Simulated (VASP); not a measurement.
Crystal: Mn3Cr.

```
Mn Cr
1.0
     0.00000    2.84903    2.84903
     2.84903    0.00000    2.84903
     2.84903    2.84903    0.00000
Mn Cr
3 1
Cartesian
  1.4245 1.4245 1.4245
  4.2735 4.2735 4.2735
  2.8490 2.8490 2.8490
  0.0000 0.0000 0.0000
```

```yaml
Program: VASP 6.6.1
Task: relaxation of cell and atoms
Functional: PBE
Potentials_or_basis: VASP PAW PBE potentials, release 64 (Mn_pv, Cr_pv)
Cutoff: 600 eV
k_mesh: 12 × 12 × 12
Occupations: gaussian, width 0.1 eV
Spin: no spin polarisation
```

At the start: pressure -13.1 GPa; volume 11.56 Å³/atom.

Q: How do energy, volume and symmetry change on relaxing?

A: Over 6 steps the energy falls by 26.2 meV/atom and the volume is 10.95 Å³/atom (-5.3 %); space group Fm-3m (No. 225, to 0.1 Å) before and after.

Step by step:
| step | energy change (eV) | largest force (eV/Å) | pressure (GPa) | volume (Å³) |
| --- | --- | --- | --- | --- |
| 1 | 0.0000 | 0.0000 | -13.12 | 46.25 |
| 2 | 0.1939 | 0.0000 | 28.73 | 40.20 |
| 3 | -0.1046 | 0.0000 | -0.54 | 43.87 |
| 4 | -0.1046 | 0.0000 | 0.20 | 43.79 |
| 5 | -0.1046 | 0.0000 | -0.35 | 43.87 |
| 6 | -0.1046 | 0.0000 | -0.01 | 43.82 |

Final structure:
```
Mn Cr
1.0
     0.00000    2.79813    2.79813
     2.79813    0.00000    2.79813
     2.79813    2.79813    0.00000
Mn Cr
3 1
Direct
  0.25000 0.25000 0.25000
  0.75000 0.75000 0.75000
  0.50000 0.50000 0.50000
  0.00000 0.00000 0.00000
```

Caveat: the run has no spin polarisation.

Cost: the PBE cell relaxation behind this (4 atoms in its input) took 17 min of wall time on one MPI rank of Intel Xeon 8259CL. Launch command: `mpirun -np 1 vasp_std > vasp.out`. The host was shared, so the time is rough.
